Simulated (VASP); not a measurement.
# CsRb3Tb (Pm-3m) in VASP: notebook

Runs on CsRb3Tb. Level: PBE. Tasks: single point.

Everything below comes from runs of VASP 6.6.1. Logs are shortened: lines on timing, memory, paths and dates and some standing lists are left out, and cuts for length are marked.

## (1) The cell of the first run

It takes space group Pm-3m (No. 221, cubic). The conventional cell has a = 7.976 Å, b = 7.976 Å, c = 7.976 Å, α = 90.00°, β = 90.00°, γ = 90.00°. Within 5.2 Å of Rb (site symmetry 4/mmm) lie 2 Tb at 3.99 Å. Tb (site symmetry m-3m) has 6 Rb at 3.99 Å within 5.2 Å.

The cell was generated, and may not be a known phase.

## (2) Single point, PBE

The input, INCAR:

```
PREC = Accurate
ENCUT = 690
EDIFF = 1E-6
ISMEAR = 0
SIGMA = 0.1
LREAL = F
LASPH = T
NELM = 300
ALGO = All
ISIF = 2
LWAVE = F
LCHARG = T
GGA = PE
LVHAR = T
NBANDS = 36
GGA_COMPAT = F
LMAXMIX = 6
ISEARCH = 1
KPAR = 4
```

The input, KPOINTS:

```
regular mesh
0
Gamma
  4 4 4
```

The input, POSCAR:

```
CsRb3Tb
1.0
    7.9762122594      0.0000000000      0.0000000000
    0.0000000000      7.9762122594      0.0000000000
    0.0000000000      0.0000000000      7.9762122594
Cs Rb Tb
1 3 1
Direct
    0.5000000000      0.5000000000      0.5000000000
    0.5000000000      0.0000000000      0.0000000000
    0.0000000000      0.5000000000      0.0000000000
    0.0000000000      0.0000000000      0.5000000000
    0.0000000000      0.0000000000      0.0000000000
```

Potentials or basis: VASP PAW PBE potentials, release 64 (Cs_sv, Rb_sv, Tb).

Launch:

```sh
cat potpaw_PBE.64/Cs_sv/POTCAR potpaw_PBE.64/Rb_sv/POTCAR potpaw_PBE.64/Tb/POTCAR > POTCAR
mpirun -np 4 vasp_std > vasp.out
```

OUTCAR:

```text
PREC = Accurate
   ENCUT = 690
   EDIFF = 1E-6
   ISMEAR = 0
   LREAL = F
   LASPH = T
   NELM = 300
   ISIF = 2
   GGA = PE

 ion  position               nearest neighbor table
   1  0.500  0.500  0.500-
   2  0.500  0.000  0.000-   5 3.99   5 3.99   3 5.64   4 5.64   3 5.64   3 5.64   4 5.64   4 5.64
                             4 5.64   3 5.64
   3  0.000  0.500  0.000-   5 3.99   5 3.99   2 5.64   4 5.64   2 5.64   4 5.64   4 5.64   4 5.64
                             2 5.64   2 5.64
   4  0.000  0.000  0.500-   5 3.99   5 3.99   2 5.64   2 5.64   3 5.64   3 5.64   3 5.64   3 5.64
                             2 5.64   2 5.64
   5  0.000  0.000  0.000-   2 3.99   3 3.99   4 3.99   4 3.99   3 3.99   2 3.99

  LATTYP: Found a simple cubic cell.
 ALAT       =     7.9762122594

  Lattice vectors:

 A1 = (   7.9762122594,   0.0000000000,   0.0000000000)
 A2 = (   0.0000000000,   7.9762122594,   0.0000000000)
 A3 = (   0.0000000000,   0.0000000000,   7.9762122594)

Analysis of symmetry for initial positions (statically):
=====================================================================
 Subroutine PRICEL returns:
 Original cell was already a primitive cell.

 Routine SETGRP: Setting up the symmetry group for a
 simple cubic supercell.

 Subroutine GETGRP returns: Found 48 space group operations
 (whereof 48 operations were pure point group operations)
 out of a pool of 48 trial point group operations.

The static configuration has the point symmetry O_h .

Analysis of symmetry for dynamics (positions and initial velocities):
=====================================================================
 Subroutine PRICEL returns:
 Original cell was already a primitive cell.

 Routine SETGRP: Setting up the symmetry group for a
 simple cubic supercell.

 Subroutine GETGRP returns: Found 48 space group operations
 (whereof 48 operations were pure point group operations)
 out of a pool of 48 trial point group operations.

The dynamic configuration has the point symmetry O_h .

 Subroutine INISYM returns: Found 48 space group operations
 (whereof 48 operations are pure point group operations),
 and found     1 'primitive' translations

----------------------------------------------------------------------------------------

                                     Primitive cell
[... 81 lines left out ...]
   NELM   =    300;   NELMIN=  2; NELMDL= -5     # of ELM steps
   EDIFF  = 0.1E-05   stopping-criterion for ELM
   LREAL  =      F    real-space projection
   EDIFFG = 0.1E-04   stopping-criterion for IOM
   NSW    =      0    number of steps for IOM
   IBRION =     -1    ionic relax: 0-MD 1-quasi-New 2-CG
   NFREE  =      0    steps in history (QN), initial steepest desc. (CG)
   ISIF   =      2    stress and relaxation
   ISYM   =      2    0-nonsym 1-usesym 2-fastsym
   POTIM  = 0.5000    time-step for ionic-motion
   TEBEG  =    0.0;   TEEND  =   0.0 temperature during run
   PSTRESS=    0.0 pullay stress
   NELECT =      55.0000    total number of electrons
   NUPDOWN=      -1.0000    fix difference up-down
   EMIN   =  10.00;   EMAX   =-10.00  energy-range for DOS
   EFERMI =   0.00;   METHOD = LEGACY
   ISMEAR =     0;   SIGMA  =   0.10  broadening in eV -4-tet -1-fermi 0-gaus
   EFERMI_NEDOS =   21; number of points for ismear=-14 and -15
   IALGO  =     58    algorithm
   IMIX   =      4    mixing-type and parameters
     AMIX     =   0.40;   BMIX     =  1.00
     AMIX_MAG =   1.60;   BMIX_MAG =  1.00
  volume/ion in A,a.u.               =     101.49       684.88
  Fermi-wavevector in a.u.,A,eV,Ry     =   0.780547  1.475020  8.289397  0.609254
  Thomas-Fermi vector in A             =   1.883881
   LORBIT       =      0    0 simple, 1 ext, 2 COOP (PROOUT), +10 PAW based schemes
   GGA     = PE    functional components
   LHFCALC =     F    Hartree Fock is set to
   AEXX    =    0.0000 exact exchange contribution
   IVDW    =     0    specifies the selected vdW correction
   LEPSILON=     F    determine dielectric tensor
   LRPA    =     F    only Hartree local field effects (RPA)
 non-spin polarized calculation
 Gauss-broadening in eV      SIGMA  =   0.10
  energy-cutoff  :      690.00
  volume of cell :      507.45
 maximum number of plane-waves:     20952
 NGX is ok and might be reduce to    70

 number of electron      55.0000010 magnetization

 Free energy of the ion-electron system (eV)
  ---------------------------------------------------
  ext. energy  EPLUGINS =         0.00000000
  ---------------------------------------------------
  free energy    TOTEN  =        -5.66018673 eV

  energy without entropy =       -5.37315602  energy(sigma->0) =       -5.51667137

 E-fermi :  -0.1239     XC(G=0):  -5.3602

 val. band max:       -0.1318231331   @ k =   0.5000   0.2500   0.2500
 cond. band min:      -0.0927506230   @ k =   0.5000   0.5000   0.5000
 fundamental gap:      0.0390725101
 Fermi energy:        -0.1239175591

 k-point     1 :       0.0000    0.0000    0.0000
  band No.  band energies     occupation
      1     -44.6938      2.00000
      2     -28.8740      2.00000
      3     -28.8732      2.00000
      4     -28.8732      2.00000
      5     -24.0121      2.00000
      6     -22.0587      2.00000
[... 379 lines left out ...]
     35       0.3626      0.00000
     36       1.3168      0.00000

------------------------ aborting loop because EDIFF is reached ----------------------------------------

  FORCE on cell =-STRESS in cart. coord.  units (eV):
  Direction    XX          YY          ZZ          XY          YZ          ZX
  --------------------------------------------------------------------------------------
  -------------------------------------------------------------------------------------
  Total        0.7867828      0.7867828      0.7867828     -0.0000000     -0.0000000     -0.0000000
  in kB        2.4841357      2.4841357      2.4841357     -0.0000000     -0.0000000     -0.0000000
  external PRESSURE =       2.4841357 kB  Pullay stress =       0.0000000 kB

 VOLUME and BASIS-vectors are now :
 -----------------------------------------------------------------------------
  energy-cutoff  :      690.00
  volume of cell :      507.45
      direct lattice vectors                 reciprocal lattice vectors
     7.976212259  0.000000000  0.000000000     0.125372792  0.000000000  0.000000000
     0.000000000  7.976212259  0.000000000     0.000000000  0.125372792  0.000000000
     0.000000000  0.000000000  7.976212259     0.000000000  0.000000000  0.125372792

 POSITION                                       TOTAL-FORCE (eV/Angst)
 -----------------------------------------------------------------------------------
      3.98811      3.98811      3.98811         0.000000      0.000000      0.000000
      3.98811      0.00000      0.00000         0.000000      0.000000      0.000000
      0.00000      3.98811      0.00000         0.000000      0.000000      0.000000
      0.00000      0.00000      3.98811         0.000000      0.000000      0.000000
      0.00000      0.00000      0.00000         0.000000      0.000000      0.000000
 -----------------------------------------------------------------------------------
    total drift:                                0.000000     -0.000000      0.000000

  FREE ENERGIE OF THE ION-ELECTRON SYSTEM (eV)
  ---------------------------------------------------
  free  energy   TOTEN  =        -5.6601867299 eV

  energy  without entropy=       -5.3731762386  energy(sigma->0) =       -5.51668148
```

OSZICAR:

```text
N       E                     dE             d eps       ncg     rms           ort
DAV:   1     0.618384471162E+03    0.61838E+03   -0.23103E+04   360   0.357E+03
DAV:   2     0.123741692461E+03   -0.49464E+03   -0.47314E+03   360   0.732E+02
[... 17 lines left out ...]
CGA:  95    -0.566017814336E+01   -0.86781E-06   -0.83796E-06   360   0.782E-04  -0.528E-06
CGA:  96    -0.566018208188E+01   -0.39385E-05   -0.39470E-05   360   0.458E-05   0.105E-06
CGA:  97    -0.566018261921E+01   -0.53733E-06   -0.53787E-06   360   0.532E-04   0.576E-07
CGA:  98    -0.566018506446E+01   -0.24453E-05   -0.22682E-05   360   0.288E-05  -0.191E-05
CGA:  99    -0.566018535385E+01   -0.28939E-06   -0.29384E-06   360   0.261E-04   0.220E-06
SDA: 100    -0.566018665907E+01   -0.13052E-05   -0.12444E-05   360   0.106E-04  -0.782E-06
CGA: 101    -0.566018672988E+01   -0.70805E-07   -0.87964E-07   360   0.163E-05   0.849E-06
   1 F= -.56601867E+01 E0= -.55166815E+01  d E =-.287010E+00
```

It took 33 min on 4 MPI ranks of Intel Xeon Platinum 8259CL at 2.50GHz (Skylake/Cascade Lake), shared host; peak memory 1.1 GiB.

Results:

* Free energy: -5.6602 eV
* Pressure: 0.2 GPa
* Band gap on the k mesh: zero (an odd number of electrons rules out a gap without spin polarisation)

Caveat: spin-orbit coupling is left out, which moves the levels of the heavy elements; semilocal functionals describe open f shells poorly, which spoils levels, moments and volumes. Spin polarisation is off, so any magnetic state and its effect on volume and gap are missing.

## (3) Single point, PBE

This run uses another cell than the first one, of 41.24 Å³/atom.

The input, INCAR:

```
SYSTEM = CsRb3Tb
ALGO = All
EDIFF = 1E-6
ENCUT = 690
GGA = PE
GGA_COMPAT = .FALSE.
ISEARCH = 1
ISIF = 2
ISMEAR = 0
KPAR = 4
LASPH = .TRUE.
LCHARG = .FALSE.
LMAXMIX = 6
LREAL = .FALSE.
LWAVE = .FALSE.
NBANDS = 36
NELM = 300
PREC = Accurate
SIGMA = 0.1
```

The input, KPOINTS:

```
k-points
0
G
  4 4 4
  0 0 0
```

POSCAR, as its differences from that of step 2:

```diff
@@ -2,5 +2,5 @@
 1.0
-    7.9762122594      0.0000000000      0.0000000000
-    0.0000000000      7.9762122594      0.0000000000
-    0.0000000000      0.0000000000      7.9762122594
+    5.9078381600      0.0000000000      0.0000000000
+    0.0000000000      5.9078381600      0.0000000000
+    0.0000000000      0.0000000000      5.9078381600
 Cs Rb Tb
```

Potentials or basis: VASP PAW PBE potentials, release 64 (Cs_sv, Rb_sv, Tb).

Launch:

```sh
cat potpaw_PBE.64/Cs_sv/POTCAR potpaw_PBE.64/Rb_sv/POTCAR potpaw_PBE.64/Tb/POTCAR > POTCAR
mpirun -np 4 vasp_std > vasp.out
```

It took 7.8 min on 4 MPI ranks of Intel Xeon Platinum 8375C at 2.90GHz (Ice Lake), shared host; peak memory 0.56 GiB.

Results (log left out):

```yaml
Free_energy: -1.1330 eV
Pressure: 6.5 GPa
Band_gap_on_the_k_mesh: zero (an odd number of electrons rules out a gap without spin polarisation)
```

Levels at points of the mesh, in eV from the Fermi level:
| k point | band 25 | band 26 | band 27 | band 28 | band 29 | band 30 |
| --- | --- | --- | --- | --- | --- | --- |
| (0.00, 0.00, 0.00) | -0.13 | -0.13 | -0.06 | -0.06 | -0.06 | 0.06 |
| (0.50, 0.00, 0.00) | -0.11 | -0.08 | 0.02 | 0.02 | 0.03 | 0.05 |
| (0.50, 0.50, 0.00) | -0.04 | -0.04 | -0.04 | 0.05 | 0.05 | 0.18 |
| (0.50, 0.50, 0.50) | -0.14 | -0.14 | -0.07 | 0.18 | 0.18 | 0.18 |

Caveat: the cell stands under pressure; spin-orbit coupling is left out, which moves the levels of the heavy elements; semilocal functionals describe open f shells poorly, which spoils levels, moments and volumes. Spin polarisation is off, so any magnetic state and its effect on volume and gap are missing.

The gap in the log of VASP goes by the Fermi energy; the results here count the filled bands.